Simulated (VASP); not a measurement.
A run of VASP 6.6.1:

File POSCAR:

```
KCl
1.0
    3.7708086043      0.0000000000      0.0000000000
    0.0000000000      3.7708086043      0.0000000000
    0.0000000000      0.0000000000      3.7708086043
K Cl
1 1
Direct
    0.0000000000      0.0000000000      0.0000000000
    0.5000000000      0.5000000000      0.5000000000
```

The input INCAR.step1:

```
PREC = Accurate
ENCUT = 550
ISMEAR = 0
SIGMA = 0.01
LREAL = F
LASPH = T
NELM = 120
NBANDS = 15
GGA = PE
ALGO = Normal
EDIFF = 1E-5
LWAVE = T
LCHARG = F
GGA_COMPAT = F
```

Contents of INCAR.step2:

```
PREC = Accurate
ENCUT = 550
EDIFF = 1E-6
ISMEAR = 0
SIGMA = 0.01
LREAL = F
LASPH = T
NELM = 120
ALGO = Normal
ISIF = 2
LWAVE = F
LCHARG = F
METAGGA = R2SCAN
LMIXTAU = T
NBANDS = 15
ISTART = 1
GGA_COMPAT = F
```

File KPOINTS:

```
regular mesh
0
Gamma
  6 6 6
```

Potentials or basis: VASP PAW PBE potentials, release 64 (K_sv, Cl).

The run is started by

```bash
$ cat potpaw_PBE.64/K_sv/POTCAR potpaw_PBE.64/Cl/POTCAR > POTCAR
$ cp INCAR.step1 INCAR
$ mpirun -np 1 vasp_std > vasp.out
$ cp INCAR.step2 INCAR
$ mpirun -np 1 vasp_std > vasp.out
```

Hardware: 1 thread of AMD EPYC 7R13 Processor (Zen 3), with other jobs on the host.

Problem. How long does it take, and how much memory?

Solution. Run time: 72 s on 1 thread of AMD EPYC 7R13 Processor (Zen 3) (shared host), peak memory 0.14 GiB. Counts: k points 20.
